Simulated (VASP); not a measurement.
# Si5CN8 (Pm) in VASP: a series of runs, part 2 of 2

VASP 6.6.1.

## (4) Relaxation of cell and atoms, PBE

Contents of INCAR:

```
PREC     = Accurate       # precision mode
ENCUT    = 600            # plane-wave cutoff, eV
EDIFF    = 1E-7           # SCF threshold, eV
ISMEAR   = -1             # smearing method
SIGMA    = 0.02           # smearing width, eV
LREAL    = False          # projectors in reciprocal space
LASPH    = True           # aspherical terms in the spheres
NELM     = 120            # most SCF steps
ALGO     = Normal         # electronic algorithm
ISIF     = 3              # what is computed and relaxed
LWAVE    = False          # write WAVECAR
LCHARG   = False          # write CHGCAR
GGA      = PE             # functional
IBRION   = 2              # ionic algorithm
NSW      = 80             # ionic steps
EDIFFG   = -0.005         # ionic threshold
GGA_COMPAT= False        
NELMIN   = 4
```

Contents of KPOINTS:

```
regular mesh
0
Gamma
  4 8 4
```

Contents of POSCAR:

```
Si5CN8
1.0
    7.4835630500      0.0000000000      0.0000000000
    0.0000000000      2.8589800000      0.0000000000
   -3.7417815200      0.0000000000      6.4809557100
Si C N
5 1 8
Direct
    0.5938637200      0.5000000000      0.8249461500
    0.8249461500      0.0000000000      0.2310824300
    0.7689175700      0.0000000000      0.5938637200
    0.2310824300      0.5000000000      0.4061362800
    0.4061362800      0.0000000000      0.1750538500
    0.1750538500      0.5000000000      0.7689175700
    0.3333333400      0.5000000000      0.6666666700
    0.6666666600      0.0000000000      0.3333333300
    0.7006589100      0.5000000000      0.6698534000
    0.6698534000      0.0000000000      0.9691944900
    0.0308055100      0.0000000000      0.7006589100
    0.9691944900      0.5000000000      0.2993410900
    0.2993410900      0.0000000000      0.3301466000
    0.3301466000      0.5000000000      0.0308055100
```

Potentials or basis: VASP PAW PBE potentials, release 64 (Si, C, N).

On the command line:

```
$ cat potpaw_PBE.64/Si/POTCAR potpaw_PBE.64/C/POTCAR potpaw_PBE.64/N/POTCAR > POTCAR
$ mpirun -np 1 vasp_std > vasp.out
```

OUTCAR:

```text
PREC = Accurate
   ENCUT = 600
   EDIFF = 1E-7
   ISMEAR = -1
   LREAL = False
   LASPH = True
   NELM = 120
   ISIF = 3
   GGA = PE
   IBRION = 2
   NSW = 80
   EDIFFG = -0.005
   NELMIN = 4

 ion  position               nearest neighbor table
   1  0.594  0.500  0.825-   7 1.70   9 1.71  10 1.71  10 1.71   4 2.95   3 3.00   3 3.00   2 3.00
                             2 3.00
   2  0.825  0.000  0.231-   8 1.70  10 1.71  12 1.71  12 1.71   3 2.95   5 2.95   1 3.00   1 3.00
                             4 3.00   4 3.00
   3  0.769  0.000  0.594-   8 1.70  11 1.71   9 1.71   9 1.71   2 2.95   5 2.95   1 3.00   1 3.00

   4  0.231  0.500  0.406-   7 1.70  12 1.71  13 1.71  13 1.71   1 2.95   5 3.00   5 3.00   2 3.00
                             2 3.00
   5  0.406  0.000  0.175-   8 1.70  13 1.71  14 1.71  14 1.71   3 2.95   2 2.95   4 3.00   4 3.00

   6  0.175  0.500  0.769-   7 1.70  14 1.71  11 1.71  11 1.71
   7  0.333  0.500  0.667-   1 1.70   4 1.70   6 1.70
   8  0.667  0.000  0.333-   5 1.70   3 1.70   2 1.70
   9  0.701  0.500  0.670-   1 1.71   3 1.71   3 1.71
  10  0.670  0.000  0.969-   2 1.71   1 1.71   1 1.71
  11  0.031  0.000  0.701-   3 1.71   6 1.71   6 1.71
  12  0.969  0.500  0.299-   4 1.71   2 1.71   2 1.71
  13  0.299  0.000  0.330-   5 1.71   4 1.71   4 1.71
  14  0.330  0.500  0.031-   6 1.71   5 1.71   5 1.71

  LATTYP: Found a hexagonal cell.
 ALAT       =     7.4835630507
 C/A-ratio  =     0.3820345978

  Lattice vectors:

 A1 = (  -3.7417815300,   0.0000000000,  -6.4809557100)
 A2 = (  -3.7417815200,   0.0000000000,   6.4809557100)
 A3 = (   0.0000000000,   2.8589800000,   0.0000000000)

Analysis of symmetry for initial positions (statically):
=====================================================================
 Subroutine PRICEL returns:
 Original cell was already a primitive cell.

 Routine SETGRP: Setting up the symmetry group for a
 hexagonal supercell.

 Subroutine GETGRP returns: Found  2 space group operations
 (whereof  2 operations were pure point group operations)
[... 183 lines left out ...]
 Free energy of the ion-electron system (eV)
  ---------------------------------------------------
  ext. energy  EPLUGINS =         0.00000000
  ---------------------------------------------------
  free energy    TOTEN  =      -111.29003709 eV

  energy without entropy =     -111.29003709  energy(sigma->0) =     -111.29003709

------------------------ aborting loop because EDIFF is reached ----------------------------------------

  FORCE on cell =-STRESS in cart. coord.  units (eV):
  Direction    XX          YY          ZZ          XY          YZ          ZX
  --------------------------------------------------------------------------------------
  -------------------------------------------------------------------------------------
  Total        2.5857092      3.2165378      4.9939464      0.0000000      0.0000000      0.7053544
  in kB       29.8766342     37.1655577     57.7026644      0.0000000      0.0000000      8.1500332
  external PRESSURE =      41.5816188 kB  Pullay stress =       0.0000000 kB
[... 125 lines left out ...]
  FREE ENERGIE OF THE ION-ELECTRON SYSTEM (eV)
  ---------------------------------------------------
  free  energy   TOTEN  =      -112.3425252462 eV

  energy  without entropy=     -112.3425252462  energy(sigma->0) =     -112.34252525

[... ionic steps 4 to 31 ...]

--------------------------------------- Ionic step       32  -------------------------------------------

 number of electron      63.9999994 magnetization

------------------------ aborting loop because EDIFF is reached ----------------------------------------
[... 91 lines left out ...]
--------------------------------------- Ionic step       34  -------------------------------------------

 number of electron      63.9999994 magnetization

 Free energy of the ion-electron system (eV)
  ---------------------------------------------------
  ext. energy  EPLUGINS =         0.00000000
  ---------------------------------------------------
  free energy    TOTEN  =      -112.77592977 eV

  energy without entropy =     -112.77592977  energy(sigma->0) =     -112.77592977

 E-fermi :   7.3512     XC(G=0): -10.9266

 val. band max:        6.8766244272   @ k =   0.0000   0.1250   0.0000
 cond. band min:       8.7757228017   @ k =   0.0000   0.0000   0.0000
 fundamental gap:      1.8990983745
 Fermi energy:         7.3512424822

 k-point     1 :       0.0000    0.0000    0.0000
  band No.  band energies     occupation
      1     -12.6325      2.00000
      2     -10.9981      2.00000
      3     -10.2142      2.00000
      4      -9.9210      2.00000
      5      -9.6166      2.00000
      6      -9.3522      2.00000
[... 1021 lines left out ...]
     39      13.6624      0.00000
     40      13.8623      0.00000

 [... further k-points ...]

------------------------ aborting loop because EDIFF is reached ----------------------------------------

  FORCE on cell =-STRESS in cart. coord.  units (eV):
  Direction    XX          YY          ZZ          XY          YZ          ZX
  --------------------------------------------------------------------------------------
  -------------------------------------------------------------------------------------
  Total       -0.0042163      0.0013647      0.0026262      0.0000000      0.0000000      0.0030955
  in kB       -0.0487176      0.0157682      0.0303449      0.0000000      0.0000000      0.0357671
  external PRESSURE =      -0.0008682 kB  Pullay stress =       0.0000000 kB
[... 29 lines left out ...]
  FREE ENERGIE OF THE ION-ELECTRON SYSTEM (eV)
  ---------------------------------------------------
  free  energy   TOTEN  =      -112.7759297745 eV

  energy  without entropy=     -112.7759297745  energy(sigma->0) =     -112.77592977

 reached required accuracy - stopping structural energy minimisation
```

CONTCAR:

```text
Si5CN8
   1.00000000000000
     7.4731153222549880    0.0000000000000000    0.0321347243178388
     0.0000000000000000    2.8693588559774863    0.0000000000000000
    -3.7083930385048758    0.0000000000000000    6.4504876374591964
  Si              C               N
     5     1     8
Direct
[... 18 lines left out ...]
  0.00000000E+00  0.00000000E+00  0.00000000E+00
  0.00000000E+00  0.00000000E+00  0.00000000E+00
  0.00000000E+00  0.00000000E+00  0.00000000E+00
  0.00000000E+00  0.00000000E+00  0.00000000E+00
  0.00000000E+00  0.00000000E+00  0.00000000E+00
  0.00000000E+00  0.00000000E+00  0.00000000E+00
  0.00000000E+00  0.00000000E+00  0.00000000E+00
  0.00000000E+00  0.00000000E+00  0.00000000E+00
  0.00000000E+00  0.00000000E+00  0.00000000E+00
  0.00000000E+00  0.00000000E+00  0.00000000E+00
  0.00000000E+00  0.00000000E+00  0.00000000E+00
```

It took 40 min on 1 thread of Intel Xeon 6975P-C (Granite Rapids), shared host; peak memory 0.46 GiB.

What came out:

| Quantity | Value |
| --- | --- |
| Free energy | -112.7759 eV |
| Energy gained by relaxing | 106.1 meV/atom |
| Ionic steps | 34 |
| Pressure after relaxing | 0.0 GPa |
| Band gap on the k mesh | 1.90 eV (least direct gap 2.24 eV) |

Forces on the atoms (eV/Å):
```
Si   0.000  0.000 -0.002
Si   0.000  0.000  0.000
Si  -0.001  0.000  0.001
Si  -0.001  0.000 -0.001
Si   0.001  0.000 -0.001
C    0.000  0.000 -0.002
N   -0.002  0.000  0.002
N    0.000  0.000  0.001
N    0.000  0.000  0.001
N    0.000  0.000  0.000
N    0.001  0.000  0.001
N    0.001  0.000  0.001
N    0.002  0.000 -0.001
N   -0.001  0.000 -0.001
```

Step by step:
| step | energy change (eV) | largest force (eV/Å) | pressure (GPa) | volume (Å³) |
| --- | --- | --- | --- | --- |
| 1 | 0.0000 | 4.5538 | 4.16 | 138.66 |
| 2 | -0.6858 | 3.7645 | -7.70 | 143.88 |
| 3 | -1.0525 | 2.4421 | -5.26 | 141.96 |
| 4 | -1.0715 | 3.3936 | 3.00 | 137.68 |
| 5 | -1.4057 | 1.1279 | -1.74 | 139.65 |
| 6 | -1.3985 | 1.3526 | 1.50 | 137.86 |
| 7 | -1.4601 | 0.2982 | -0.30 | 138.77 |
| 8 | -1.4693 | 0.2796 | 0.61 | 138.30 |
| 9 | -1.4698 | 0.1770 | 0.43 | 138.39 |
| 10 | -1.4739 | 0.1430 | -0.04 | 138.64 |
| 11 | -1.4741 | 0.1891 | -0.14 | 138.70 |
| 12 | -1.4770 | 0.1253 | -0.21 | 138.76 |
| 13 | -1.4772 | 0.1451 | -0.23 | 138.78 |
| 14 | -1.4799 | 0.1010 | 0.07 | 138.63 |
| 15 | -1.4803 | 0.1272 | 0.24 | 138.55 |
| 16 | -1.4825 | 0.0994 | 0.03 | 138.65 |
| 17 | -1.4827 | 0.1176 | -0.07 | 138.69 |
| 18 | -1.4844 | 0.0651 | -0.10 | 138.72 |
| 19 | -1.4844 | 0.0887 | -0.10 | 138.72 |
| 20 | -1.4852 | 0.0757 | 0.08 | 138.63 |
| 21 | -1.4852 | 0.0641 | 0.06 | 138.64 |
| 22 | -1.4856 | 0.0384 | 0.02 | 138.66 |
| 23 | -1.4856 | 0.0400 | 0.02 | 138.66 |
| 24 | -1.4857 | 0.0270 | -0.03 | 138.69 |
| 25 | -1.4857 | 0.0245 | -0.02 | 138.69 |
| 26 | -1.4858 | 0.0178 | -0.01 | 138.68 |
| 27 | -1.4858 | 0.0264 | -0.01 | 138.68 |
| 28 | -1.4858 | 0.0156 | 0.00 | 138.67 |
| 29 | -1.4858 | 0.0182 | 0.00 | 138.67 |
| 30 | -1.4859 | 0.0080 | 0.00 | 138.66 |
| 31 | -1.4859 | 0.0078 | 0.00 | 138.66 |
| 32 | -1.4859 | 0.0050 | 0.00 | 138.66 |
| 33 | -1.4859 | 0.0065 | 0.01 | 138.66 |
| 34 | -1.4859 | 0.0026 | 0.00 | 138.66 |

Final structure:
```
Si C N
1.0
     7.47312    0.00000    0.03213
     0.00000    2.86936    0.00000
    -3.70839    0.00000    6.45049
Si C N
5 1 8
Direct
  0.58916 0.50000 0.82773
  0.82282 0.00000 0.23334
  0.78544 0.00000 0.60426
  0.22693 0.50000 0.40809
  0.39695 0.00000 0.15837
  0.19376 0.50000 0.77448
  0.32011 0.50000 0.67578
  0.65998 0.00000 0.33318
  0.70874 0.50000 0.67895
  0.66213 0.00000 0.97078
  0.05527 0.00000 0.70957
  0.96552 0.50000 0.29642
  0.29745 0.00000 0.32789
  0.31574 0.50000 0.00116
```

## (5) The runs side by side

```csv
task,cell,k mesh,cutoff (eV),gap on the mesh (eV),pressure (GPa),largest force (eV/Å)
single point,"a = 7.477, b = 2.871, c = 7.444 Å, angles 90.0, 119.7, 90.0°, 14 atoms, atomic positions A",4 × 8 × 4,520,1.90,-0.2,0.06
single point,"a = 7.424, b = 2.851, c = 7.395 Å, angles 90.0, 119.7, 90.0°, 14 atoms, atomic positions B",4 × 10 × 4,520,2.00,5.4,0.19
relaxation of cell and atoms,"relaxed from a = 7.484, b = 2.859 Å, angles 90.0, 120.0, 90.0°, 14 atoms, atomic positions C",4 × 8 × 4,600,1.90,0.0,-
```

Alike in all rows: level PBE; potentials or basis VASP PAW PBE potentials, release 64 (Si, C, N); no spin polarisation; smearing fermi-dirac 0.02 eV.

Caveats: the cell stands under pressure (at least some runs).

Absolute energies hang on the potentials; compare differences alone.
